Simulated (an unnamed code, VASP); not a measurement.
**Ge: VASP beside the unnamed code**

The input INCAR:

```
SYSTEM = Ge
PREC = Accurate ; ENCUT = 520
EDIFF = 1E-7 ; ISMEAR = -1
SIGMA = 0.02 ; LREAL = .FALSE.
LASPH = .TRUE. ; NELM = 60
ALGO = Normal ; ISIF = 2
LWAVE = .FALSE. ; LCHARG = .FALSE.
LDIPOL = .TRUE. ; IDIPOL = 3
DIPOL = 0.5 0.5 0.500 ; GGA = CA
NBANDS = 51
```

KPOINTS

```
regular mesh
0
G
  9 9 1
  0 0 0
```

Contents of POSCAR:

```
Ge
1.0
    3.9751430018      0.0000000000      0.0000000000
   -1.9875715009      3.4425748232      0.0000000000
    0.0000000000      0.0000000000     23.3028000000
Ge
6
Direct
    0.0000000000      0.0000000000      0.3433062978
    0.3333333340      0.6666666660      0.3781271200
    0.3333333340      0.6666666660      0.4825895881
    0.6666666670      0.3333333330      0.5174104111
    0.6666666670      0.3333333330      0.6218728792
    0.0000000000      0.0000000000      0.6566937022
```

Input for the unnamed code:

```yaml
crystal:
  lattice:
    - [3.9751430018, 0.0, 0.0]
    - [-1.9875715009, 3.4425748232, 0.0]
    - [0.0, 0.0, 23.3028]
  atoms:
    - { symbol: Ge, position: [0.0, 0.0, 0.3433062978] }
    - { symbol: Ge, position: [0.333333334, 0.666666666, 0.37812712] }
    - { symbol: Ge, position: [0.333333334, 0.666666666, 0.4825895881] }
    - { symbol: Ge, position: [0.666666667, 0.333333333, 0.5174104111] }
    - { symbol: Ge, position: [0.666666667, 0.333333333, 0.6218728792] }
    - { symbol: Ge, position: [0.0, 0.0, 0.6566937022] }
kpoints:
  mp_grid: { grid: [9, 9, 1] }
scf:
  occupations: { method: fermi_dirac, width: 0.02 }
hamiltonian:
  xc: lda
  pseudopotentials: { kind: all_electron, lapw: { basis_error: 0.001 } }
output:
  forces: true
  stress: true
  eigenvalues: true
  populations: true
  dos: { projected: true, de: 0.2, e_range: [-14, 8] }
efield:
  axis: 3
  amplitude: 0
  dipole_correction: true
```

Alike in both runs: task single point; functional LDA; k mesh 9 × 9 × 1; occupations fermi-dirac, width 0.02 eV; no spin polarisation.

|  | VASP | unnamed code |
| --- | --- | --- |
| version | VASP 6.6.1 | unnamed code |
| potentials or method | VASP PAW LDA potentials, release 64 (Ge_d), cutoff 520 eV | all-electron LAPW, scalar-relativistic |

```tsv
	VASP	unnamed code	unnamed code less VASP
rms of the force components (eV/Å)	0.200	0.198	-0.0024
```

LDA's correlation is that of Perdew and Zunger in VASP and of Perdew and Wang (1992) in the unnamed code. Atom by atom the forces differ by 0.004 eV/Å (rms over components). The unnamed code ran all-electron here, and VASP with PAW potentials.

Time and hardware:

- unnamed code: 79 s of wall time on 2 threads of an Intel Xeon Platinum 8488C (Sapphire Rapids), started by `dft run input.yaml --threads 2 --pin off --max-ram 4096MiB --backend cpu --events-out ev --progress --plain --runs-dir out`.

Each run was timed once on a host shared with other jobs, which can slow it. A run may also have computed things that aren't shown. The unnamed code was a development build.
